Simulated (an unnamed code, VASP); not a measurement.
Fe: VASP beside the unnamed code

```
Fe
1.0
     2.47161    0.00000    0.00000
     0.00000    2.47161    0.00000
     0.00000    0.00000    3.82072
Fe
2
Direct
  0.00000 0.00000 0.00000
  0.50000 0.50000 0.50000
```

Alike in both runs: task single point; functional RPBE; k mesh 14 × 14 × 10; occupations fermi-dirac, width 0.05 eV; collinear spin.

|  | VASP | unnamed code |
| --- | --- | --- |
| version | VASP 6.6.1 | unnamed code |
| potentials or method | VASP PAW PBE potentials, release 64 (Fe) | plane waves (420 eV) with PAW, scalar-relativistic |
| plane-wave cutoff (eV) | 600 | 420 |
| valence electrons in the cell | 16 | 32 |

```tsv
	VASP	unnamed code	unnamed code less VASP
pressure (GPa)	-6.0	-6.1	-0.06
traceless stress, the component that is largest in VASP (GPa)	1.29	1.04	-0.250
net moment per atom (μB)	0.00	0.00	0.000
size of the moment on the site where the two differ most (μB)	1.93	1.89	-0.048
```

VASP's potentials were made for PBE, not for RPBE. Site moments also hang on the region over which each program counts them. The functional is the same, so the differences come from potentials, cutoffs and numerics. VASP's potentials hold 16 valence electrons a cell and the unnamed code's 32, so a difference there can come from the potentials and not from the codes.

Run times:

|  | VASP | unnamed code |
| --- | --- | --- |
| wall time | not given | 17 s |
| run on | 1 core | 2 threads |
| processor | virtual AMD Turin | Arm Neoverse V1 |
| launch command | `mpirun -np 1 vasp_std > vasp.out` | `dft run input.yaml --threads 2 --pin off --max-ram 5120MiB --backend cpu --events-out ev --progress --plain --runs-dir out` |

Each time is that of a single run on a host shared with other jobs, which can slow it. A run may also have computed things that aren't shown. The unnamed code was a development build. These times show the scale of the cost.
